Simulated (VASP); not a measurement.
**Sr5Ti5Pt8O15 (an interface model): single point with PBE**

The system is Sr5Ti5Pt8O15 (an interface model).

```
CELL_PARAMETERS angstrom
3.93642 0.00000 0.00000
0.00000 3.93642 0.00000
0.00000 0.00000 29.43717
ATOMIC_POSITIONS crystal
Ti 0.50000 0.50000 0.01699
Ti 0.50000 0.50000 0.15071
Ti 0.50000 0.50000 0.28443
Ti 0.50000 0.50000 0.41815
Ti 0.50000 0.50000 0.55188
O 0.00000 0.50000 0.01699
O 0.50000 0.00000 0.01699
O 0.50000 0.50000 0.08385
O 0.00000 0.50000 0.15071
O 0.50000 0.00000 0.15071
O 0.50000 0.50000 0.21757
O 0.00000 0.50000 0.28443
O 0.50000 0.00000 0.28443
O 0.50000 0.50000 0.35129
O 0.00000 0.50000 0.41815
O 0.50000 0.00000 0.41815
O 0.50000 0.50000 0.48502
O 0.00000 0.50000 0.55188
O 0.50000 0.00000 0.55188
O 0.50000 0.50000 0.61874
Sr 0.00000 0.00000 0.08385
Sr 0.00000 0.00000 0.21757
Sr 0.00000 0.00000 0.35129
Sr 0.00000 0.00000 0.48502
Sr 0.00000 0.00000 0.61874
Pt 0.50000 0.50000 0.73390
Pt 0.00000 0.00000 0.73390
Pt 0.00006 0.50000 0.80210
Pt 0.50006 0.00000 0.80210
Pt 0.50011 0.50000 0.87031
Pt 0.00011 0.00000 0.87031
Pt 0.00017 0.50000 0.93851
Pt 0.50017 0.00000 0.93851
```

| Item | Value |
| --- | --- |
| Program | VASP 6.6.1 |
| Task | single point |
| Functional | PBE |
| Potentials or basis | VASP PAW PBE potentials, release 64 (Ti_sv, O, Sr_sv, Pt) |
| Cutoff | 520 eV |
| k mesh | 9 × 9 × 1 |
| Occupations | gaussian, width 0.1 eV |
| Spin | no spin polarisation |
| Dipole correction | no |
| Further INCAR settings | LREAL = Auto; ALGO = Normal; EDIFF = 1e-06; NBANDS = 162 |

- Pressure: -2.1 GPa
- Largest force: 1.704 eV/Å
- Band gap on the k mesh: zero (bands 140 and 141 overlap by 0.50 eV)

Forces in eV/Å, atoms in the order of the input:
```
Ti   0.001  0.000 -0.087
Ti   0.000  0.000  1.067
Ti   0.000  0.000  0.988
Ti   0.000  0.000  0.961
Ti   0.000  0.000  1.704
O    0.000  0.000 -0.081
O    0.000  0.000 -0.081
O    0.000  0.000 -1.068
O    0.000  0.000 -0.272
O    0.000  0.000 -0.272
O    0.000  0.000 -0.815
O    0.000  0.000 -0.266
O    0.000  0.000 -0.266
O    0.000  0.000 -0.780
O    0.000  0.000 -0.262
O    0.000  0.000 -0.262
O    0.000  0.000 -0.889
O    0.000  0.000 -0.263
O    0.000  0.000 -0.263
O    0.000  0.000 -0.054
Sr   0.000  0.000 -0.015
Sr   0.000  0.000  0.333
Sr   0.000  0.000  0.329
Sr   0.000  0.000  0.268
Sr   0.000  0.000 -0.434
Pt   0.000  0.000 -0.114
Pt   0.000  0.000  0.480
Pt   0.000  0.000 -0.196
Pt   0.000  0.000 -0.196
Pt   0.000  0.000 -0.207
Pt   0.000  0.000 -0.276
Pt   0.001  0.000  0.645
Pt   0.001  0.000  0.645
```

Stress tensor (GPa, compression positive):
```
-2.12  0.00  0.00
 0.00 -2.12  0.00
 0.00  0.00 -1.96
```

Levels at points of the mesh, in eV from the Fermi level:
```csv
k point,band 136,band 137,band 138,band 139,band 140,band 141,band 142,band 143,band 144,band 145
"(0.00, 0.00, 0.00)",0.08,0.10,0.14,0.14,0.35,0.48,0.57,0.58,0.62,0.62
```

Wall time 8.8 min on 1 × NVIDIA H100 80GB with 1 thread of Intel Xeon 8481C, with other jobs on the host, peak memory 2.1 GiB.

Caveat: spin-orbit coupling is left out, which moves the levels of the heavy elements; semilocal functionals often make such compounds metallic where correlation or magnetic order opens a gap, which also shifts bond lengths.
